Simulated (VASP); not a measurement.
# AgCl (I4/mmm) in VASP: notebook

Runs on AgCl. Level: r2SCAN. Tasks: single point.

Everything below comes from runs of VASP 6.6.1. Logs are shortened: lines on timing, memory, paths and dates and some standing lists are left out, and cuts for length are marked.

### Step 1. The cell of the first run

It takes space group I4/mmm (No. 139, tetragonal). Conventional cell: a = 3.922 Å, b = 3.922 Å, c = 5.103 Å, α = 90.00°, β = 90.00°, γ = 90.00°. Ag (site symmetry 4/mmm) has 6 Cl at 2.55 to 2.77 Å within 3.4 Å. Cl (site symmetry 4/mmm) has 6 Ag at 2.55 to 2.77 Å within 3.4 Å.

### Step 2. Single point, r2SCAN (strain +0.000 along x and y, -0.080 along z)

POSCAR

```
AgCl
1.0
    0.0000000000      2.7731500000      2.5512980000
    2.7731500000      0.0000000000      2.5512980000
    2.7731500000      2.7731500000      0.0000000000
Ag Cl
1 1
Direct
    0.5000000000      0.5000000000      0.5000000000
    0.0000000000      0.0000000000      0.0000000000
```

INCAR.step1

```
  PREC = Accurate
  ENCUT = 550
  ISMEAR = 0
  SIGMA = 0.05
  LREAL = False
  LASPH = True
  NELM = 120
  NBANDS = 16
  GGA = PE
  ALGO = Normal
  EDIFF = 1E-5
  LWAVE = True
  LCHARG = False
  GGA_COMPAT = False
```

INCAR.step2

```
  PREC = Accurate
  ENCUT = 550
  EDIFF = 1E-6
  ISMEAR = 0
  SIGMA = 0.05
  LREAL = False
  LASPH = True
  NELM = 120
  ALGO = Normal
  ISIF = 2
  LWAVE = False
  LCHARG = False
  METAGGA = R2SCAN
  LMIXTAU = True
  NBANDS = 16
  ISTART = 1
  GGA_COMPAT = False
```

KPOINTS

```
Automatic mesh
0
Gamma
  8 8 8
```

Potentials or basis: VASP PAW PBE potentials, release 64 (Ag, Cl).

Command:

```bash
> cat potpaw_PBE.64/Ag/POTCAR potpaw_PBE.64/Cl/POTCAR > POTCAR
> cp INCAR.step1 INCAR
> mpirun -np 1 vasp_std > vasp.out
> cp INCAR.step2 INCAR
> mpirun -np 1 vasp_std > vasp.out
```

OUTCAR:

```text
PREC = Accurate
   ENCUT = 550
   EDIFF = 1E-6
   ISMEAR = 0
   LREAL = False
   LASPH = True
   NELM = 120
   ISIF = 2
   METAGGA = R2SCAN
   ISTART = 1

 ion  position               nearest neighbor table
   1  0.500  0.500  0.500-   2 2.55   2 2.55   2 2.77   2 2.77   2 2.77   2 2.77
   2  0.000  0.000  0.000-   1 2.55   1 2.55   1 2.77   1 2.77   1 2.77   1 2.77

  LATTYP: Found a body centered tetragonal cell.
 ALAT       =     3.9218263405
 C/A-ratio  =     1.3010764774

  Lattice vectors:

 A1 = (   0.0000000000,  -2.7731500000,  -2.5512980000)
 A2 = (   0.0000000000,   2.7731500000,  -2.5512980000)
 A3 = (   2.7731500000,   0.0000000000,   2.5512980000)

Analysis of symmetry for initial positions (statically):
=====================================================================
 Subroutine PRICEL returns:
 Original cell was already a primitive cell.

 Routine SETGRP: Setting up the symmetry group for a
 body centered tetragonal supercell.

 Subroutine GETGRP returns: Found 16 space group operations
 (whereof 16 operations were pure point group operations)
 out of a pool of 16 trial point group operations.

The static configuration has the point symmetry D_4h.

Analysis of symmetry for dynamics (positions and initial velocities):
=====================================================================
 Subroutine PRICEL returns:
 Original cell was already a primitive cell.

 Routine SETGRP: Setting up the symmetry group for a
 body centered tetragonal supercell.

 Subroutine GETGRP returns: Found 16 space group operations
 (whereof 16 operations were pure point group operations)
 out of a pool of 16 trial point group operations.

The dynamic configuration has the point symmetry D_4h.

 Subroutine INISYM returns: Found 16 space group operations
 (whereof 16 operations are pure point group operations),
 and found     1 'primitive' translations

----------------------------------------------------------------------------------------

                                     Primitive cell

  volume of cell :      39.2408

  direct lattice vectors                    reciprocal lattice vectors
     0.000000000  2.773150000  2.551298000    -0.180300380  0.180300380  0.195978674
     2.773150000  0.000000000  2.551298000     0.180300380 -0.180300380  0.195978674
     2.773150000  2.773150000  0.000000000     0.180300380  0.180300380 -0.195978674

  length of vectors
     3.768220058  3.768220058  3.921826340     0.321596168  0.321596168  0.321596168

  position of ions in fractional coordinates (direct lattice)
     0.500000000  0.500000000  0.500000000
     0.000000000  0.000000000  0.000000000

  ion indices of the primitive-cell ions
   primitive index   ion index
                 1           1
                 2           2

----------------------------------------------------------------------------------------

 KPOINTS: Automatic mesh

Automatic generation of k-mesh.
 Grid dimensions read from file:
 generate k-points for:    8    8    8

 Generating k-lattice:

  Cartesian coordinates                     Fractional coordinates (reciprocal lattice)
    -0.022537548  0.022537548  0.024497334     0.125000000  0.000000000  0.000000000
     0.022537548 -0.022537548  0.024497334     0.000000000  0.125000000  0.000000000
     0.022537548  0.022537548 -0.024497334     0.000000000  0.000000000  0.125000000

  Length of vectors
     0.040199521  0.040199521  0.040199521

  Shift w.r.t. Gamma in fractional coordinates (k-lattice)
     0.000000000  0.000000000  0.000000000

 Subroutine IBZKPT returns following result:
 ===========================================

 Found     59 irreducible k-points:

 Following reciprocal coordinates:
            Coordinates               Weight
  0.000000  0.000000  0.000000      1.000000
  0.125000  0.000000  0.000000      8.000000
  0.250000  0.000000  0.000000      8.000000
  0.375000  0.000000  0.000000      8.000000
  0.500000  0.000000  0.000000      4.000000
  0.125000  0.125000  0.000000      2.000000
[... 16 lines left out ...]
  0.250000  0.000000  0.125000     16.000000
  0.375000  0.000000  0.125000     16.000000
 [... further k-points ...]
   k-points           NKPTS =     59   k-points in BZ     NKDIM =     59   number of bands    NBANDS=     16
   number of dos      NEDOS =    301   number of ions     NIONS =      2
   total plane-waves  NPLWV =  27000
   dimension x,y,z NGX =    30 NGY =   30 NGZ =   30
   dimension x,y,z NGXF=    60 NGYF=   60 NGZF=   60
   ions per type =               1   1
   NGX,Y,Z   is equivalent  to a cutoff of  13.24, 13.24, 12.72 a.u.
   NGXF,Y,Z  is equivalent  to a cutoff of  26.47, 26.47, 25.43 a.u.
 SYSTEM =  unknown system
   PREC   = accura    normal or accurate (medium, high low for compatibility)
   ISTART =      1    job   : 0-new  1-cont  2-samecut
   ICHARG =      0    charge: 1-file 2-atom 10-const
   ISPIN  =      1    spin polarized calculation?
   LNONCOLLINEAR =      F non collinear calculations
   LSORBIT =      F    spin-orbit coupling
   LASPH  =      T    aspherical Exc in radial PAW
   ENCUT  =  550.0 eV  40.42 Ry    6.36 a.u.   7.21  7.21  7.50*2*pi/ulx,y,z
   NELM   =    120;   NELMIN=  2; NELMDL=  0     # of ELM steps
   EDIFF  = 0.1E-05   stopping-criterion for ELM
   LREAL  =      F    real-space projection
   EDIFFG = 0.1E-04   stopping-criterion for IOM
   NSW    =      0    number of steps for IOM
   IBRION =     -1    ionic relax: 0-MD 1-quasi-New 2-CG
   NFREE  =      0    steps in history (QN), initial steepest desc. (CG)
   ISIF   =      2    stress and relaxation
   ISYM   =      2    0-nonsym 1-usesym 2-fastsym
   POTIM  = 0.5000    time-step for ionic-motion
   TEBEG  =    0.0;   TEEND  =   0.0 temperature during run
   PSTRESS=    0.0 pullay stress
   NELECT =      18.0000    total number of electrons
   NUPDOWN=      -1.0000    fix difference up-down
   EMIN   =  10.00;   EMAX   =-10.00  energy-range for DOS
   EFERMI =   0.00;   METHOD = LEGACY
   ISMEAR =     0;   SIGMA  =   0.05  broadening in eV -4-tet -1-fermi 0-gaus
   EFERMI_NEDOS =   21; number of points for ismear=-14 and -15
   IALGO  =     38    algorithm
   IMIX   =      4    mixing-type and parameters
     AMIX     =   0.40;   BMIX     =  1.00
     AMIX_MAG =   1.60;   BMIX_MAG =  1.00
  volume/ion in A,a.u.               =      19.62       132.41
  Fermi-wavevector in a.u.,A,eV,Ry     =   1.262563  2.385898 21.688573  1.594065
  Thomas-Fermi vector in A             =   2.395965
   LORBIT       =      0    0 simple, 1 ext, 2 COOP (PROOUT), +10 PAW based schemes
   METAGGA = R2SCAN    functional components
   LHFCALC =     F    Hartree Fock is set to
   AEXX    =    0.0000 exact exchange contribution
   IVDW    =     0    specifies the selected vdW correction
   LEPSILON=     F    determine dielectric tensor
   LRPA    =     F    only Hartree local field effects (RPA)
 non-spin polarized calculation
 Gauss-broadening in eV      SIGMA  =   0.05
  energy-cutoff  :      550.00
  volume of cell :       39.24
 maximum number of plane-waves:      1178
 NGX is ok and might be reduce to    30

 number of electron      17.9999996 magnetization

 Free energy of the ion-electron system (eV)
  ---------------------------------------------------
  ext. energy  EPLUGINS =         0.00000000
  ---------------------------------------------------
  free energy    TOTEN  =       -28.55752426 eV

  energy without entropy =      -28.55752426  energy(sigma->0) =      -28.55752426

 E-fermi :   5.1543     XC(G=0): -10.9708

 val. band max:        4.9400231546   @ k =   0.5000   0.0000   0.0000
 cond. band min:       6.1609533677   @ k =   0.0000   0.0000   0.0000
 fundamental gap:      1.2209302131
 Fermi energy:         5.1542957965

 k-point     1 :       0.0000    0.0000    0.0000
  band No.  band energies     occupation
      1     -11.8029      2.00000
      2       1.6056      2.00000
      3       1.7410      2.00000
      4       1.7410      2.00000
      5       1.8382      2.00000
      6       1.8816      2.00000
[... 8 lines left out ...]
     15      18.5315      0.00000
     16      18.6892      0.00000

 k-point     2 :       0.1250    0.0000    0.0000
  band No.  band energies     occupation
      1     -11.7267      2.00000
      2       0.7520      2.00000
      3       1.0155      2.00000
      4       1.0734      2.00000
      5       1.8415      2.00000
      6       1.9410      2.00000
[... 8 lines left out ...]
     15      17.5144      0.00000
     16      18.6377      0.00000

 k-point     3 :       0.2500    0.0000    0.0000
  band No.  band energies     occupation
      1     -11.5335      2.00000
      2      -0.3306      2.00000
      3       0.2341      2.00000
      4       0.4288      2.00000
      5       2.0253      2.00000
      6       2.0692      2.00000
[... 8 lines left out ...]
     15      17.6267      0.00000
     16      18.5949      0.00000

 k-point     4 :       0.3750    0.0000    0.0000
  band No.  band energies     occupation
      1     -11.3253      2.00000
      2      -1.2107      2.00000
      3      -0.2254      2.00000
      4       0.0162      2.00000
      5       2.1947      2.00000
      6       2.2216      2.00000
[... 8 lines left out ...]
     15      18.6436      0.00000
     16      18.8102      0.00000

 k-point     5 :       0.5000    0.0000    0.0000
  band No.  band energies     occupation
      1     -11.2340      2.00000
      2      -1.5409      2.00000
      3      -0.3799      2.00000
      4      -0.1255      2.00000
      5       2.2467      2.00000
      6       2.3069      2.00000
[... 8 lines left out ...]
     15      19.0796      0.00000
     16      19.3272      0.00000

 k-point     6 :       0.1250    0.1250    0.0000
  band No.  band energies     occupation
      1     -11.6787      2.00000
      2       0.0173      2.00000
      3       1.1653      2.00000
      4       1.1653      2.00000
      5       1.8991      2.00000
      6       1.9266      2.00000
[... 8 lines left out ...]
     15      18.7142      0.00000
     16      19.6195      0.00000

 k-point     7 :       0.2500    0.1250    0.0000
  band No.  band energies     occupation
      1     -11.5174      2.00000
      2      -0.6920      2.00000
      3       0.6076      2.00000
      4       0.6993      2.00000
      5       1.9115      2.00000
      6       2.0629      2.00000
[... 8 lines left out ...]
     15      18.6712      0.00000
     16      19.8757      0.00000

 k-point     8 :       0.3750    0.1250    0.0000
  band No.  band energies     occupation
      1     -11.3280      2.00000
      2      -1.2073      2.00000
      3      -0.0204      2.00000
      4       0.2283      2.00000
      5       2.0339      2.00000
      6       2.2533      2.00000
[... 8 lines left out ...]
     15      19.2954      0.00000
     16      19.8678      0.00000

 k-point     9 :       0.5000    0.1250    0.0000
  band No.  band energies     occupation
      1     -11.2268      2.00000
      2      -1.3774      2.00000
      3      -0.3159      2.00000
      4      -0.0335      2.00000
      5       2.1703      2.00000
      6       2.3142      2.00000
[... 8 lines left out ...]
     15      19.4582      0.00000
     16      20.4784      0.00000
[... 172 lines left out ...]
 k-point    19 :       0.5000    0.3750    0.0000
  band No.  band energies     occupation
      1     -11.1913      2.00000
      2      -0.6345      2.00000
      3       0.4523      2.00000
      4       0.6176      2.00000
      5       1.7123      2.00000
      6       2.3407      2.00000
[... 8 lines left out ...]
     15      20.2557      0.00000
     16      21.0182      0.00000

 k-point    20 :      -0.3750    0.3750    0.0000
  band No.  band energies     occupation
      1     -11.1891      2.00000
      2      -0.3224      2.00000
      3      -0.1597      2.00000
      4       0.2928      2.00000
      5       1.9829      2.00000
      6       2.3049      2.00000
[... 8 lines left out ...]
     15      18.8937      0.00000
     16      21.8130      0.00000

 k-point    21 :       0.5000    0.5000    0.0000
  band No.  band energies     occupation
      1     -11.1838      2.00000
      2      -0.4997      2.00000
      3       0.8739      2.00000
      4       0.8739      2.00000
      5       1.4857      2.00000
      6       2.1927      2.00000
[... 8 lines left out ...]
     15      20.4688      0.00000
     16      20.4688      0.00000

 k-point    22 :       0.1250    0.0000    0.1250
  band No.  band energies     occupation
      1     -11.7175      2.00000
      2       0.5321      2.00000
      3       1.2074      2.00000
      4       1.5205      2.00000
      5       1.6880      2.00000
      6       1.8806      2.00000
[... 8 lines left out ...]
     15      19.0920      0.00000
     16      19.4234      0.00000

 k-point    23 :       0.2500    0.0000    0.1250
  band No.  band energies     occupation
      1     -11.5795      2.00000
      2      -0.0978      2.00000
      3       0.5355      2.00000
      4       0.8683      2.00000
      5       1.8234      2.00000
      6       2.0598      2.00000
[... 8 lines left out ...]
     15      18.7475      0.00000
     16      19.9529      0.00000

 k-point    24 :       0.3750    0.0000    0.1250
  band No.  band energies     occupation
      1     -11.3824      2.00000
      2      -0.7882      2.00000
      3      -0.1018      2.00000
      4       0.2489      2.00000
      5       2.0307      2.00000
      6       2.2201      2.00000
[... 8 lines left out ...]
     15      18.8803      0.00000
     16      19.7838      0.00000

 [... further k-points ...]

------------------------ aborting loop because EDIFF is reached ----------------------------------------

  FORCE on cell =-STRESS in cart. coord.  units (eV):
  Direction    XX          YY          ZZ          XY          YZ          ZX
  --------------------------------------------------------------------------------------
  -------------------------------------------------------------------------------------
  Total        1.0370155      1.0370155      2.3549551      0.0000000     -0.0000000      0.0000000
  in kB       42.3406893     42.3406893     96.1513323      0.0000000     -0.0000000      0.0000000
  external PRESSURE =      60.2775703 kB  Pullay stress =       0.0000000 kB

 VOLUME and BASIS-vectors are now :
 -----------------------------------------------------------------------------
  energy-cutoff  :      550.00
  volume of cell :       39.24
      direct lattice vectors                 reciprocal lattice vectors
     0.000000000  2.773150000  2.551298000    -0.180300380  0.180300380  0.195978674
     2.773150000  0.000000000  2.551298000     0.180300380 -0.180300380  0.195978674
     2.773150000  2.773150000  0.000000000     0.180300380  0.180300380 -0.195978674

 POSITION                                       TOTAL-FORCE (eV/Angst)
 -----------------------------------------------------------------------------------
      2.77315      2.77315      2.55130         0.000000      0.000000     -0.000000
      0.00000      0.00000      0.00000         0.000000     -0.000000      0.000000
 -----------------------------------------------------------------------------------
    total drift:                                0.000000      0.000000      0.000000

  FREE ENERGIE OF THE ION-ELECTRON SYSTEM (eV)
  ---------------------------------------------------
  free  energy   TOTEN  =       -28.5575242568 eV

  energy  without entropy=      -28.5575242568  energy(sigma->0) =      -28.55752426
```

Run time: 96 s. Hardware: 1 thread of Intel Xeon 6975P-C (Granite Rapids), shared host; peak memory 0.19 GiB.

What came out:

| Item | Value |
| --- | --- |
| Free energy | -28.5575 eV |
| Pressure | 6.0 GPa |
| Band gap on the k mesh | 1.22 eV (least direct gap 4.08 eV) |

Caveat: the cell differs from its parent crystal (strain +0.000 along x and y, -0.080 along z); the stress differs along the axes, from 4 to 10 GPa; the PAW data sets were made with another functional, which shifts forces and pressure a little. A k mesh can miss the band edges.

### Step 3. Single point, r2SCAN (strain +0.000 along x and y, -0.040 along z)

POSCAR

```
AgCl
1.0
    0.0000000000      2.7731500000      2.6622240000
    2.7731500000      0.0000000000      2.6622240000
    2.7731500000      2.7731500000      0.0000000000
Ag Cl
1 1
Direct
    0.5000000000      0.5000000000      0.5000000000
    0.0000000000      0.0000000000      0.0000000000
```

INCAR.step1

```
SYSTEM = AgCl
ALGO = Normal ; EDIFF = 1E-5
ENCUT = 550 ; GGA = PE
GGA_COMPAT = .FALSE. ; ISMEAR = 0
LASPH = .TRUE. ; LCHARG = .FALSE.
LREAL = .FALSE. ; LWAVE = .TRUE.
NBANDS = 16 ; NELM = 120
PREC = Accurate ; SIGMA = 0.05
```

INCAR.step2

```
SYSTEM = AgCl
ALGO = Normal ; EDIFF = 1E-6
ENCUT = 550 ; GGA_COMPAT = .FALSE.
ISIF = 2 ; ISMEAR = 0
ISTART = 1 ; LASPH = .TRUE.
LCHARG = .FALSE. ; LMIXTAU = .TRUE.
LREAL = .FALSE. ; LWAVE = .FALSE.
METAGGA = R2SCAN ; NBANDS = 16
NELM = 120 ; PREC = Accurate
SIGMA = 0.05
```

KPOINTS

```
k-points
0
G
  8 8 8
  0 0 0
```

Potentials or basis: VASP PAW PBE potentials, release 64 (Ag, Cl).

Command:

```bash
> cat potpaw_PBE.64/Ag/POTCAR potpaw_PBE.64/Cl/POTCAR > POTCAR
> cp INCAR.step1 INCAR
> mpirun -np 1 vasp_std > vasp.out
> cp INCAR.step2 INCAR
> mpirun -np 1 vasp_std > vasp.out
```

Wall time 1.9 min (1 thread of Intel Xeon 6975P-C (Granite Rapids), shared host); peak memory 0.19 GiB.

The run converged. Its results:

```yaml
Free_energy: -28.6258 eV
Pressure: 2.4 GPa
Band_gap_on_the_k_mesh: 1.30 eV (least direct gap 3.85 eV)
```

Stress tensor (GPa, compression positive):
```
1.78 0.00 0.00
0.00 1.78 0.00
0.00 0.00 3.55
```

Levels at points of the mesh, in eV from the valence-band top:
```
           k point  band 7  band 8  band 9  band 10  band 11  band 12
(0.00, 0.00, 0.00)   -2.71   -2.70   -2.69     1.30    11.17    11.17
(0.50, 0.00, 0.00)   -2.00   -0.28    0.00     4.45     7.29     7.84
(0.50, 0.50, 0.00)   -2.23   -2.23   -2.06     2.69     7.98     9.52
(0.50, 0.00, 0.50)   -2.24   -2.21   -2.08     2.75     8.26     9.12
```

Caveat: the cell differs from its parent crystal (strain +0.000 along x and y, -0.040 along z); the PAW data sets were made with another functional, which shifts forces and pressure a little. A k mesh can miss the band edges.
